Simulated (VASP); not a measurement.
Runs of VASP 6.6.1 on In. The structure is that of space group Fm-3m (No. 225), or close to it. The cells are those of the table. 

```tsv
task	level	potentials or basis	cell	cutoff (eV)	gap on the mesh (eV)	pressure (GPa)
relaxation of cell and atoms	PBE	VASP PAW PBE potentials, release 64 (In_d)	relaxed from a = 3.026 Å, angles 60.0°, 1 atom	600	none	0.0
single point	LDA	VASP PAW LDA potentials, release 64 (In_d)	a = 3.388 Å, angles 60.0°, 1 atom	520	none	-4.1
electric field gradients	PBE	VASP PAW PBE potentials, release 64 (In_d)	a = 3.330 Å, angles 60.0°, 1 atom	520	none	2.0
electric field gradients	PBE	VASP PAW PBE potentials, release 64 (In_d)	a = 3.359 Å, angles 60.0°, 1 atom	520	none	(a)
electric field gradients	PBE	VASP PAW PBE potentials, release 64 (In_d)	a = 3.416 Å, angles 60.0°, 1 atom	520	none	-0.8
single point	PBE	VASP PAW PBE potentials, release 64 (In_d)	a = 3.330 Å, angles 60.0°, 1 atom	520	none	2.0
single point	PBE	VASP PAW PBE potentials, release 64 (In_d)	a = 3.443 Å, angles 60.0°, 1 atom	520	none	-1.5
electric field gradients	PBEsol	VASP PAW PBE potentials, release 64 (In_d)	a = 3.388 Å, angles 60.0°, 1 atom	520	none	(b)
```

Alike in all rows: no spin polarisation; k mesh 15 × 15 × 15; smearing fermi-dirac 0.05 eV.

Fill in the values left out.

(a) 0.9; (b) -2.7.

Caveats: spin-orbit coupling is left out, which moves the levels of the heavy elements; the PAW data sets were made with another functional, which shifts forces and pressure a little (some runs).

A k mesh can miss the band edges, and the runs leave out spin-orbit coupling on In.

A gap of «none» marks levels without a gap at the run's occupations.

Time and hardware: 8 timed runs behind this took 15 s to 2.4 min of wall time each (median 60 s), on one MPI rank of various AMD EPYC and Intel Xeon processors. For example: LDA single point, 15 s; PBE single point (2 runs), 52 to 64 s each; PBE cell relaxation, 2.4 min. Launch command: `mpirun -np 1 vasp_std > vasp.out`. This isn't a like-for-like benchmark. The hosts were shared with other jobs, which can slow a run.
